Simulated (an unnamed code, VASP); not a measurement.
## CuO in VASP and in the unnamed code

```
Cu O
1.0
     2.08215   -2.08794    0.00000
     2.08215    2.08794    0.00000
     0.00000    0.00000    5.15126
Cu O
2 2
Direct
  0.99991 0.43217 0.00000
  0.49991 0.93217 0.50000
  0.50000 0.50000 0.25000
  0.50000 0.50000 0.75000
```

Change from the starting cell: all Cu atoms moved -0.200 Å, as atom 1 along Cartesian [1 1 0].

Alike in both runs: task single point; functional PBE; k mesh 16 × 16 × 10; occupations gaussian, width 0.15 eV; no spin polarisation.

|  | VASP | unnamed code |
| --- | --- | --- |
| version | VASP 6.6.1 | unnamed code |
| potentials or method | VASP PAW PBE potentials, release 64 (Cu, O) | scalar-relativistic, plane waves, PAW |
| plane-wave cutoff (eV) | 520 | 420 |
| valence electrons in the cell | 34 | 50 |

|  | VASP | unnamed code | unnamed code less VASP |
| --- | --- | --- | --- |
| gap on the k mesh at the Fermi level (eV) | none | none | - |
| pressure (GPa) | 3.6 | 2.8 | -0.75 |
| traceless stress, the component that is largest in VASP (GPa) | 2.82 | 2.47 | -0.352 |
| rms of the force components (eV/Å) | 1.206 | 1.172 | -0.0348 |

Atom by atom the forces differ by 0.039 eV/Å (rms over components). A gap of «none» marks a metal or a gap that the smearing closes. With one functional, cell and mesh, what is left measures potentials, basis and numerics. VASP's potentials hold 34 valence electrons a cell and the unnamed code's 50, so a difference there can come from the potentials and not from the codes.

How long it took:

|  | VASP | unnamed code |
| --- | --- | --- |
| wall time | not given | 76 s |
| run on | 1 core | 1 thread |
| processor | virtual AMD Turin | Arm Neoverse V1 |
| launch command | `mpirun -np 1 vasp_std > vasp.out` | `dft run input.yaml --threads 1 --pin off --max-ram 2560MiB --backend cpu --events-out ev --progress --plain --runs-dir out` |

Each time is that of a single run on a host shared with other jobs, which can slow it. A time includes anything else that the run computed. The unnamed code was a development build. These times show the scale of the cost.
